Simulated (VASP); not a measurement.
## MgSe (v.bB): single point with PBEsol

The system is MgSe (v.bB).

```xyz
2
Lattice="0.0000 2.9684 2.9684 2.9684 0.0000 2.9684 2.9684 2.9684 0.0000" Properties=species:S:1:pos:R:3 pbc="T T T"
Mg    0.0000    0.0000    0.0000
Se    1.4842    1.4842    1.4842
```

```
Program                : VASP 6.6.1
Task                   : single point
Functional             : PBEsol
Potentials or basis    : VASP PAW PBE potentials, release 64 (Mg, Se)
Cutoff                 : 600 eV
k mesh                 : 8 × 8 × 8
Occupations            : gaussian, width 0.02 eV
Spin                   : no spin polarisation
Dipole correction      : no
Further INCAR settings : ALGO = Normal; EDIFF = 1e-06; NBANDS = 11
```

```json
{
  "Pressure": "0.0 GPa",
  "Band gap on the k mesh": "2.52 eV, direct"
}
```

Levels at points of the mesh, in eV from the valence-band top:
```
           k point  band 1  band 2  band 3  band 4  band 5  band 6  band 7  band 8  band 9
(0.00, 0.00, 0.00)  -11.64    0.00    0.00    0.00    2.52    7.07    7.07    7.07   10.26
(0.50, 0.00, 0.00)  -11.07   -3.26   -0.37   -0.37    4.15    6.86    6.86    8.03   11.46
(0.50, 0.50, 0.00)  -10.89   -2.98   -1.13   -1.13    3.28    4.82   10.64   11.20   11.20
```

It took 9.9 s on 1 thread of Intel(R) Xeon(R) 6975P-C (Granite Rapids), on a shared host, peak memory 0.2 GiB.

Caveat: the PAW data sets were made with another functional, which shifts forces and pressure a little. PBEsol gaps usually lie below the measured ones, often by a third to a half.
